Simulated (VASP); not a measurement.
A run of VASP 6.6.1 is set up as follows.

File INCAR:

```
SYSTEM = Ag
PREC = Accurate
ENCUT = 500
EDIFF = 1E-6
ISMEAR = 0
SIGMA = 0.1
LREAL = .FALSE.
LASPH = .TRUE.
NELM = 120
ALGO = Normal
ISIF = 2
LWAVE = .FALSE.
LCHARG = .TRUE.
GGA = PE
LELF = .TRUE.
LVHAR = .TRUE.
NBANDS = 12
GGA_COMPAT = .FALSE.
```

KPOINTS

```
Automatic mesh
0
G
  18 18 18
  0 0 0
```

File POSCAR:

```
Ag
1.0
    0.0000000000      2.0739533066      2.0739533066
    2.0739533066      0.0000000000      2.0739533066
    2.0739533066      2.0739533066      0.0000000000
Ag
1
Direct
    0.0000000000      0.0000000000      0.0000000000
```

Potentials or basis: VASP PAW PBE potentials, release 64 (Ag).

Command:

```console
$ cat potpaw_PBE.64/Ag/POTCAR > POTCAR
$ mpirun -np 1 vasp_std > vasp.out
```

What does it give for the band gap on the k mesh?

Zero (an odd number of electrons rules out a gap without spin polarisation).

Predict the pressure.

-0.1 GPa.

Timing: the PBE single point behind this took 14 s of wall time on one MPI rank of Intel Xeon 8481C. The host was shared with other jobs.
